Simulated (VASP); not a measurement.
# As (Pm-3m) in VASP: further runs

As is run at these levels: PBEsol, LDA, PBE; tasks: elastic constants, vibrations by perturbation theory, electric field gradients.

Everything below comes from runs of VASP 6.6.1. Logs are shortened: lines on timing, memory, paths and dates and some standing lists are left out, and cuts for length are marked.

### Step 1. The cell of the first run

It takes space group Pm-3m (No. 221, cubic). Conventional cell: a = 2.704 Å, b = 2.704 Å, c = 2.704 Å, α = 90.00°, β = 90.00°, γ = 90.00°. Within 3.6 Å of As (site symmetry m-3m) lie 6 As at 2.70 Å.

### Step 2. Elastic constants, PBEsol

Contents of INCAR:

```
SYSTEM = As
PREC = Accurate
ENCUT = 600
EDIFF = 1E-8
ISMEAR = -1
SIGMA = 0.05
LREAL = .False.
LASPH = .True.
NELM = 60
ALGO = Normal
ISIF = 3
LWAVE = .False.
LCHARG = .True.
GGA = PS
NBANDS = 8
IBRION = 6
NFREE = 2
POTIM = 0.015
NSW = 1
```

Contents of KPOINTS:

```
Automatic mesh
0
Gamma
  7 7 7
  0 0 0
```

Contents of POSCAR:

```
As
1.0
    2.7036817444      0.0000000000      0.0000000000
    0.0000000000      2.7036817444      0.0000000000
    0.0000000000      0.0000000000      2.7036817444
As
1
Direct
    0.5000000000      0.5000000000      0.5000000000
```

Potentials or basis: VASP PAW PBE potentials, release 64 (As).

On the command line:

```
$ cat potpaw_PBE.64/As/POTCAR > POTCAR
$ mpirun -np 1 vasp_std > vasp.out
```

OUTCAR:

```text
SYSTEM = As
   PREC = Accurate
   ENCUT = 600
   EDIFF = 1E-8
   ISMEAR = -1
   LREAL = .False.
   LASPH = .True.
   NELM = 60
   ISIF = 3
   GGA = PS
   IBRION = 6
   NFREE = 2
   POTIM = 0.015
   NSW = 1

 ion  position               nearest neighbor table
   1  0.500  0.500  0.500-

  LATTYP: Found a simple cubic cell.
 ALAT       =     2.7036817444

  Lattice vectors:

 A1 = (   2.7036817444,   0.0000000000,   0.0000000000)
 A2 = (   0.0000000000,   2.7036817444,   0.0000000000)
 A3 = (   0.0000000000,   0.0000000000,   2.7036817444)

Analysis of symmetry for initial positions (statically):
=====================================================================
 Subroutine PRICEL returns:
 Original cell was already a primitive cell.

 Routine SETGRP: Setting up the symmetry group for a
 simple cubic supercell.

 Subroutine GETGRP returns: Found 48 space group operations
[... 9 lines left out ...]

 Routine SETGRP: Setting up the symmetry group for a
 simple cubic supercell.

 Subroutine GETGRP returns: Found 48 space group operations
[... 11 lines left out ...]
                                     Primitive cell

  volume of cell :      19.7636

  direct lattice vectors                    reciprocal lattice vectors
     2.703681744  0.000000000  0.000000000     0.369866018  0.000000000  0.000000000
     0.000000000  2.703681744  0.000000000     0.000000000  0.369866018  0.000000000
     0.000000000  0.000000000  2.703681744     0.000000000  0.000000000  0.369866018

  length of vectors
     2.703681744  2.703681744  2.703681744     0.369866018  0.369866018  0.369866018

  position of ions in fractional coordinates (direct lattice)
     0.500000000  0.500000000  0.500000000

  ion indices of the primitive-cell ions
   primitive index   ion index
                 1           1

----------------------------------------------------------------------------------------

 KPOINTS: Automatic mesh

Automatic generation of k-mesh.
 Grid dimensions read from file:
 generate k-points for:    7    7    7

 Generating k-lattice:

  Cartesian coordinates                     Fractional coordinates (reciprocal lattice)
     0.052838003  0.000000000  0.000000000     0.142857143  0.000000000  0.000000000
     0.000000000  0.052838003  0.000000000     0.000000000  0.142857143  0.000000000
     0.000000000  0.000000000  0.052838003     0.000000000  0.000000000  0.142857143

  Length of vectors
     0.052838003  0.052838003  0.052838003

  Shift w.r.t. Gamma in fractional coordinates (k-lattice)
     0.000000000  0.000000000  0.000000000

 Subroutine IBZKPT returns following result:
 ===========================================

 Found     20 irreducible k-points:

 Following reciprocal coordinates:
            Coordinates               Weight
  0.000000  0.000000  0.000000      1.000000
  0.142857  0.000000  0.000000      6.000000
  0.285714  0.000000  0.000000      6.000000
  0.428571  0.000000  0.000000      6.000000
  0.142857  0.142857  0.000000     12.000000
  0.285714  0.142857  0.000000     24.000000
[... 12 lines left out ...]
  0.428571  0.428571  0.285714     24.000000
  0.428571  0.428571  0.428571      8.000000
   k-points           NKPTS =     20   k-points in BZ     NKDIM =     20   number of bands    NBANDS=      8
   number of dos      NEDOS =    301   number of ions     NIONS =      1
   total plane-waves  NPLWV =  13824
   dimension x,y,z NGX =    24 NGY =   24 NGZ =   24
   dimension x,y,z NGXF=    48 NGYF=   48 NGZF=   48
   ions per type =               1
   NGX,Y,Z   is equivalent  to a cutoff of  14.76, 14.76, 14.76 a.u.
[... 21 lines left out ...]
   PSTRESS=    0.0 pullay stress
   NELECT =       5.0000    total number of electrons
   NUPDOWN=      -1.0000    fix difference up-down
   EMIN   =  10.00;   EMAX   =-10.00  energy-range for DOS
[... 5 lines left out ...]
     AMIX     =   0.40;   BMIX     =  1.00
     AMIX_MAG =   1.60;   BMIX_MAG =  1.00
  volume/ion in A,a.u.               =      19.76       133.37
  Fermi-wavevector in a.u.,A,eV,Ry     =   1.035403  1.956627 14.586243  1.072059
  Thomas-Fermi vector in A             =   2.169744
   LORBIT       =      0    0 simple, 1 ext, 2 COOP (PROOUT), +10 PAW based schemes
   GGA     = PS    functional components
   LHFCALC =     F    Hartree Fock is set to
   AEXX    =    0.0000 exact exchange contribution
   IVDW    =     0    specifies the selected vdW correction
   LEPSILON=     F    determine dielectric tensor
   LRPA    =     F    only Hartree local field effects (RPA)
 finite differences with symmetry
 non-spin polarized calculation
  energy-cutoff  :      600.00
  volume of cell :       19.76
 maximum number of plane-waves:       691
 NGX is ok and might be reduce to    24
   NGX = 11   NGY = 11   NGZ = 11

--------------------------------------- Ionic step        1  -------------------------------------------

 number of electron       5.0000001 magnetization

 Free energy of the ion-electron system (eV)
  ---------------------------------------------------
  ext. energy  EPLUGINS =         0.00000000
  ---------------------------------------------------
  free energy    TOTEN  =        -5.07014469 eV

  energy without entropy =       -5.06576972  energy(sigma->0) =       -5.06795720

------------------------ aborting loop because EDIFF is reached ----------------------------------------

  FORCE on cell =-STRESS in cart. coord.  units (eV):
  Direction    XX          YY          ZZ          XY          YZ          ZX
  --------------------------------------------------------------------------------------
  -------------------------------------------------------------------------------------
  Total       -0.1107693     -0.1107693     -0.1107693     -0.0000000     -0.0000000     -0.0000000
  in kB       -8.9797293     -8.9797293     -8.9797293     -0.0000000     -0.0000000     -0.0000000
  external PRESSURE =      -8.9797293 kB  Pullay stress =       0.0000000 kB
[... 86 lines left out ...]
  FREE ENERGIE OF THE ION-ELECTRON SYSTEM (eV)
  ---------------------------------------------------
  free  energy   TOTEN  =        -5.0674063940 eV

  energy  without entropy=       -5.0633715956  energy(sigma->0) =       -5.06538899

[... ionic steps 4 to 12 ...]

--------------------------------------- Ionic step       13  -------------------------------------------

 number of electron       5.0000001 magnetization

------------------------ aborting loop because EDIFF is reached ----------------------------------------
[... 65 lines left out ...]
--------------------------------------- Ionic step       15  -------------------------------------------

 number of electron       5.0000000 magnetization

 Free energy of the ion-electron system (eV)
  ---------------------------------------------------
  ext. energy  EPLUGINS =         0.00000000
  ---------------------------------------------------
  free energy    TOTEN  =        -5.07014426 eV

  energy without entropy =       -5.06576929  energy(sigma->0) =       -5.06795678

 E-fermi :   5.6847     XC(G=0): -10.5559

 val. band max:        5.2614973402   @ k =   0.4286   0.2857   0.1429
 cond. band min:       5.7369080142   @ k =   0.4286   0.2857   0.2857
 fundamental gap:      0.4754106740
 Fermi energy:         5.6847204994

 k-point     1 :       0.0000    0.0000    0.0000
  band No.  band energies     occupation
      1      -9.1811      2.00000
      2       9.9582      0.00000
      3       9.9582      0.00000
      4       9.9582      0.00000
      5      14.3125      0.00000
      6      14.3125      0.00000
      7      16.2088      0.00000
      8      30.7550      0.00000
[... 235 lines left out ...]
  FREE ENERGIE OF THE ION-ELECTRON SYSTEM (eV)
  ---------------------------------------------------
  free  energy   TOTEN  =        -5.0701442646 eV

  energy  without entropy=       -5.0657692923  energy(sigma->0) =       -5.06795678

 INTERNAL STRAIN TENSORS FROM STRAINED CELLS
 ============================================

 INTERNAL STRAIN TENSOR FOR ION    1 for displacements in x,y,z  (eV/Angst):
          X           Y           Z          XY          YZ          ZX
  --------------------------------------------------------------------------------
  x     0.00000     0.00000     0.00000     0.00000     0.00000    -0.00000
  y     0.00000     0.00000     0.00000     0.00000     0.00000     0.00000
  z     0.00000     0.00000     0.00000     0.00000     0.00000     0.00000

 INTERNAL STRAIN TENSORS FROM DISPLACED ATOMS
 ============================================

 INTERNAL STRAIN TENSOR FOR ION    1 for displacements in x,y,z  (eV/Angst):
          X           Y           Z          XY          YZ          ZX
  --------------------------------------------------------------------------------
  x     0.00000     0.00000     0.00000     0.00000     0.00000     0.00000
  y     0.00000     0.00000     0.00000     0.00000     0.00000     0.00000
  z     0.00000     0.00000     0.00000     0.00000     0.00000     0.00000

 Eigenvectors and eigenvalues of the dynamical matrix
 ----------------------------------------------------

   1 f  =    0.000000 THz     0.000000 2PiTHz    0.000000 cm-1     0.000000 meV
             X         Y         Z           dx          dy          dz
      1.351841  1.351841  1.351841     1.000000    0.000000    0.000000

   2 f  =    0.000000 THz     0.000000 2PiTHz    0.000000 cm-1     0.000000 meV
             X         Y         Z           dx          dy          dz
      1.351841  1.351841  1.351841     0.000000    1.000000    0.000000

   3 f  =    0.000000 THz     0.000000 2PiTHz    0.000000 cm-1     0.000000 meV
             X         Y         Z           dx          dy          dz
      1.351841  1.351841  1.351841     0.000000    0.000000    1.000000

--------------------------------------------------------------------------------------------------------

 ELASTIC MODULI CONTR FROM IONIC RELAXATION (kBar)
 Direction    XX          YY          ZZ          XY          YZ          ZX
 --------------------------------------------------------------------------------
 XX           0.0000      0.0000      0.0000      0.0000      0.0000      0.0000
 YY           0.0000      0.0000      0.0000      0.0000      0.0000      0.0000
 ZZ           0.0000      0.0000      0.0000      0.0000      0.0000      0.0000
 XY           0.0000      0.0000      0.0000      0.0000      0.0000      0.0000
 YZ           0.0000      0.0000      0.0000      0.0000      0.0000      0.0000
 ZX           0.0000      0.0000      0.0000      0.0000      0.0000      0.0000
 --------------------------------------------------------------------------------

 TOTAL ELASTIC MODULI (kBar)
 Direction    XX          YY          ZZ          XY          YZ          ZX
 --------------------------------------------------------------------------------
 XX        3031.2657   -158.9698   -158.9698      0.0000      0.0000     -0.0000
 YY        -158.9698   3031.2657   -158.9698      0.0000      0.0000      0.0000
 ZZ        -158.9698   -158.9698   3031.2657      0.0000      0.0000      0.0000
 XY           0.0000      0.0000      0.0000    102.5059      0.0000      0.0000
 YZ           0.0000      0.0000      0.0000      0.0000    102.5059      0.0000
 ZX          -0.0000      0.0000      0.0000      0.0000      0.0000    102.5059
 --------------------------------------------------------------------------------
```

Run time: 57 s. Hardware: 1 thread of Intel Xeon Platinum 8488C (Sapphire Rapids), shared host; peak memory 0.16 GiB.

Results:

```
Elastic constants C11, C12, C44 : 302, -17, 10 GPa
Voigt bulk modulus              : 90 GPa
```

Elastic tensor in Voigt notation (GPa, in the Cartesian axes of the cell as first typed):
```
302 -17 -17   0   0   0
-17 302 -17   0   0   0
-17 -17 302   0   0   0
  0   0   0  10   0   0
  0   0   0   0  10   0
  0   0   0   0   0  10
```

Clamped-ion elastic tensor (GPa):
```
302 -17 -17   0   0   0
-17 302 -17   0   0   0
-17 -17 302   0   0   0
  0   0   0  10   0   0
  0   0   0   0  10   0
  0   0   0   0   0  10
```

Note on the elastic constants: the cell is under a tension of 0.90 GPa (a pressure of −0.90 GPa), the mean of the first three numbers on OUTCAR's first "in kB" line. With IBRION = 6, VASP's tables follow a convention in which the nine constants of the upper-left block (C11, C12, …, C33) lack the cell's pressure, while stability, moduli and sound speeds follow from the slopes of stress against strain, which include it. So 0.90 GPa was taken from those nine, and the others, such as C44, are unchanged. That makes C11 302 GPa in place of 303. The table in the OUTCAR excerpt is as VASP printed it.

Caveat: the PAW data sets were made with another functional, which shifts forces and pressure a little.

(Continued in part 2 of 2.)
